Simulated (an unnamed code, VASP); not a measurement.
# Two plane-wave programs on NaAl2O3

INCAR

```
SYSTEM = NaAl2O3
PREC = Accurate
ENCUT = 600
EDIFF = 1E-6
ISMEAR = 0
SIGMA = 0.2
LREAL = .False.
LASPH = .True.
NELM = 120
ALGO = Normal
ISIF = 2
LWAVE = .False.
LCHARG = .False.
GGA = PE
NBANDS = 43
GGA_COMPAT = .False.
```

KPOINTS

```
regular mesh
0
Gamma
  6 4 4
  0 0 0
```

The input POSCAR:

```
NaAl2O3
1.0
    0.3709478898      0.0000000000     -3.6131874692
    2.6885797514      4.6761705924      0.2460774224
    8.0657392542     -4.6761705924      0.7382322672
Na Al O
2 4 6
Direct
    0.6909402128      0.3022196866      0.3022196866
    0.6909402128      0.8022196865      0.8022196866
    0.1908822447      0.8022617153      0.4689222778
    0.1908822447      0.3022617153      0.9689222778
    0.1908822447      0.8022525590      0.1355919965
    0.1908822447      0.3022525590      0.6355919966
    0.1888411171      0.9460049444      0.3022626358
    0.1888411171      0.4460049443      0.8022626358
    0.1888411171      0.4803914816      0.1241337901
    0.1888411171      0.9803914816      0.6241337901
    0.1951510334      0.4803939032      0.4803939032
    0.1951510334      0.9803939031      0.9803939032
```

Input for the unnamed code:

```yaml
crystal:
  lattice:
    - [0.3709478898, 0.0, -3.6131874692]
    - [2.6885797514, 4.6761705924, 0.2460774224]
    - [8.0657392542, -4.6761705924, 0.7382322672]
  atoms:
    - { symbol: Na, position: [0.6909402128, 0.3022196866, 0.3022196866] }
    - { symbol: Na, position: [0.6909402128, 0.8022196865, 0.8022196866] }
    - { symbol: Al, position: [0.1908822447, 0.8022617153, 0.4689222778] }
    - { symbol: Al, position: [0.1908822447, 0.3022617153, 0.9689222778] }
    - { symbol: Al, position: [0.1908822447, 0.802252559, 0.1355919965] }
    - { symbol: Al, position: [0.1908822447, 0.302252559, 0.6355919966] }
    - { symbol: O, position: [0.1888411171, 0.9460049444, 0.3022626358] }
    - { symbol: O, position: [0.1888411171, 0.4460049443, 0.8022626358] }
    - { symbol: O, position: [0.1888411171, 0.4803914816, 0.1241337901] }
    - { symbol: O, position: [0.1888411171, 0.9803914816, 0.6241337901] }
    - { symbol: O, position: [0.1951510334, 0.4803939032, 0.4803939032] }
    - { symbol: O, position: [0.1951510334, 0.9803939031, 0.9803939032] }
basis:
  ecutwfc: 420
kpoints:
  mp_grid: { grid: [6, 4, 4] }
hamiltonian:
  xc: pbe
scf:
  occupations: { method: gaussian, width: 0.2 }
  lower_state_search: "off"
output:
  forces: true
  stress: true
  eigenvalues: true
```

Alike in both runs: task single point; functional PBE; k mesh 6 × 4 × 4; occupations gaussian, width 0.2 eV; no spin polarisation.

|  | VASP | unnamed code |
| --- | --- | --- |
| version | VASP 6.6.1 | unnamed code |
| potentials or method | VASP PAW PBE potentials, release 64 (Na_pv, Al, O) | scalar-relativistic, plane waves, PAW |
| plane-wave cutoff (eV) | 600 | 420 |
| valence electrons in the cell | 62 | 66 |

The unnamed code gave:

- gap on the k mesh at the Fermi level (eV): none
- pressure (GPa): -0.1
- traceless stress, the component that is largest in VASP (GPa): -0.09
- rms of the force components (eV/Å): 0.003

Q: What did VASP give for the same quantities?

A: gap on the k mesh at the Fermi level (eV): none; pressure (GPa): -0.2; traceless stress, the component that is largest in VASP (GPa): -0.23; rms of the force components (eV/Å): 0.001.

Atom by atom the forces differ by 0.003 eV/Å (rms over components). A gap of «none» marks a metal or a gap that the smearing closes. VASP's potentials hold 62 valence electrons a cell and the unnamed code's 66, so a difference there can come from the potentials and not from the codes.

Time and hardware:

- unnamed code: 81 s of wall time on 1 thread of an Arm Neoverse N1, started by `dft run input.yaml --threads 1 --pin off --max-ram 2560MiB --backend cpu --events-out ev --progress --plain --runs-dir out`.

Each run was timed once on a shared host, so it is rough. A time includes anything else that the run computed. The unnamed code was a development build.
